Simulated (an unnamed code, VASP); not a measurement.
Ge2Sb2Te5: VASP beside the unnamed code

The input INCAR:

```
SYSTEM = Ge2Sb2Te5
PREC = Accurate ; ENCUT = 520
EDIFF = 1E-6 ; ISMEAR = 0
SIGMA = 0.15 ; LREAL = .False.
LASPH = .True. ; NELM = 100
ALGO = Normal ; ISIF = 2
LWAVE = .False. ; LCHARG = .False.
GGA = PS ; NBANDS = 44
```

KPOINTS

```
regular mesh
0
Gamma
  11 11 3
  0 0 0
```

Contents of POSCAR:

```
Ge2Sb2Te5
1.0
   -4.2017346381      0.0000000000      0.0000000000
   -2.1008673191     -3.6388089366      0.0000000000
    0.0000000000      0.0000000000     17.3560817248
Ge Sb Te
2 2 5
Direct
    1.0000000000      1.0000000000      0.8260353498
    0.0000000000      0.0000000000      0.1595604774
    0.3333333333      0.3333333333      0.6078111073
    0.6666666667      0.6666666667      0.3777847199
    0.0000000000      0.0000000000      0.4927979136
    0.3333333333      0.3333333333      0.2770098531
    0.6666666667      0.6666666667      0.7085859741
    0.3333333333      0.3333333333      0.9074205086
    0.6666666667      0.6666666667      0.0781753186
```

Input for the unnamed code:

```yaml
crystal:
  lattice:
    - [-4.2017346381, 0.0, 0.0]
    - [-2.1008673191, -3.6388089366, 0.0]
    - [0.0, 0.0, 17.3560817248]
  atoms:
    - { symbol: Ge, position: [1.0, 1.0, 0.8260353498] }
    - { symbol: Ge, position: [0.0, 0.0, 0.1595604774] }
    - { symbol: Sb, position: [0.3333333333, 0.3333333333, 0.6078111073] }
    - { symbol: Sb, position: [0.6666666667, 0.6666666667, 0.3777847199] }
    - { symbol: Te, position: [0.0, 0.0, 0.4927979136] }
    - { symbol: Te, position: [0.3333333333, 0.3333333333, 0.2770098531] }
    - { symbol: Te, position: [0.6666666667, 0.6666666667, 0.7085859741] }
    - { symbol: Te, position: [0.3333333333, 0.3333333333, 0.9074205086] }
    - { symbol: Te, position: [0.6666666667, 0.6666666667, 0.0781753186] }
basis:
  ecutwfc: 420
kpoints:
  mp_grid: { grid: [11, 11, 3] }
hamiltonian:
  xc: pbesol
scf:
  occupations: { method: gaussian, width: 0.15 }
output:
  forces: true
  stress: true
  eigenvalues: true
```

Alike in both runs: task single point; functional PBEsol; k mesh 11 × 11 × 3; occupations gaussian, width 0.15 eV; no spin polarisation.

```csv
,VASP,unnamed code
version,VASP 6.6.1,unnamed code
potentials or method,"VASP PAW PBE potentials, release 64 (Ge_d, Sb, Te)","scalar-relativistic, plane waves, PAW"
plane-wave cutoff (eV),520,420
valence electrons in the cell,68,138
```

```csv
,VASP,unnamed code,unnamed code less VASP
gap on the k mesh at the Fermi level (eV),none,none,-
pressure (GPa),-0.2,-0.2,-0.07
rms of the force components (eV/Å),0.024,0.019,-0.0050
```

VASP's potentials were made for PBE, not for PBEsol. Atom by atom the forces differ by 0.012 eV/Å (rms over components). A gap of «none» marks a metal or a gap that the smearing closes. With one functional, cell and mesh, what is left measures potentials, basis and numerics. VASP's potentials hold 68 valence electrons a cell and the unnamed code's 138, so a difference there can come from the potentials and not from the codes.

Spin-orbit coupling is off throughout.

Cost of the runs:

|  | VASP | unnamed code |
| --- | --- | --- |
| wall time | not given | 24 s |
| run on | 1 core | 2 threads |
| processor | AMD EPYC 9R45 (Zen 5) | Intel Xeon Platinum 8375C (Ice Lake) |
| launch command | `mpirun -np 1 vasp_std > vasp.out` | `dft run input.yaml --threads 2 --pin off --max-ram 5120MiB --backend cpu --events-out ev --progress --plain --runs-dir out` |

Each run was timed once on a shared host, so it is rough. A run may also have computed things that aren't shown. The unnamed code was a development build.
